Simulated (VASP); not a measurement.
**NaH4Pt: single point with LDA**

The system is NaH4Pt.

```
CELL_PARAMETERS angstrom
-2.61519 2.72163 3.48644
2.61130 -2.73392 3.49296
2.47553 2.59427 -3.49597
ATOMIC_POSITIONS crystal
H 0.10542 0.30285 0.35957
H 0.16418 0.66466 0.80084
H 0.64964 0.60120 0.39910
H 0.76841 0.15213 0.94961
Pt 0.00776 0.99187 0.95813
Na 0.27915 0.77600 0.54803
```

```
Program                : VASP 6.6.1
Task                   : single point
Functional             : LDA
Potentials or basis    : VASP PAW LDA potentials, release 64 (H, Pt, Na_pv)
Cutoff                 : 520 eV
k mesh                 : 4 × 4 × 4
Occupations            : fermi-dirac, width 0.05 eV
Spin                   : non-collinear spin, zero start, spin-orbit coupling
Starting moments       : [[0, 0, 0], [0, 0, 0], [0, 0, 0], [0, 0, 0], [0, 0, 0], [0, 0, 0]] μB
Dipole correction      : no
Further INCAR settings : ALGO = Normal; EDIFF = 1e-06; NBANDS = 37
```

- Pressure: -4.3 GPa
- Largest force: 2.944 eV/Å
- Net moment: 0.00 μB per cell
- Valence electrons inside the program's atomic spheres: H 0.52, 0.48, 0.39, 0.56; Pt 9.40; Na 6.07

Forces on the atoms (eV/Å):
```
H   -0.606 -0.121 -0.323
H    1.654 -0.671 -0.541
H    1.375  1.263  0.417
H    0.764 -0.762  0.049
Pt  -2.731  0.818 -0.733
Na  -0.456 -0.527  1.131
```

Stress tensor (GPa, compression positive):
```
-7.60 -2.92 -3.19
-2.92 -5.16 -1.77
-3.19 -1.77 -0.02
```

Moments on the atoms (μB; x, y, z):
```
H   0.00 0.00 0.00
H   0.00 0.00 0.00
H   0.00 0.00 0.00
H   0.00 0.00 0.00
Pt  0.00 0.00 0.00
Na  0.00 0.00 0.00
```

Wall time 4.9 min on 1 thread of Intel(R) Xeon(R) 6975P-C (Granite Rapids), on a shared host, peak memory 0.58 GiB.

Caveat: the k points lie up to 0.38 Å⁻¹ apart; forces of over 1 eV/Å act on the atoms, so gaps and moduli don't describe the material at rest.
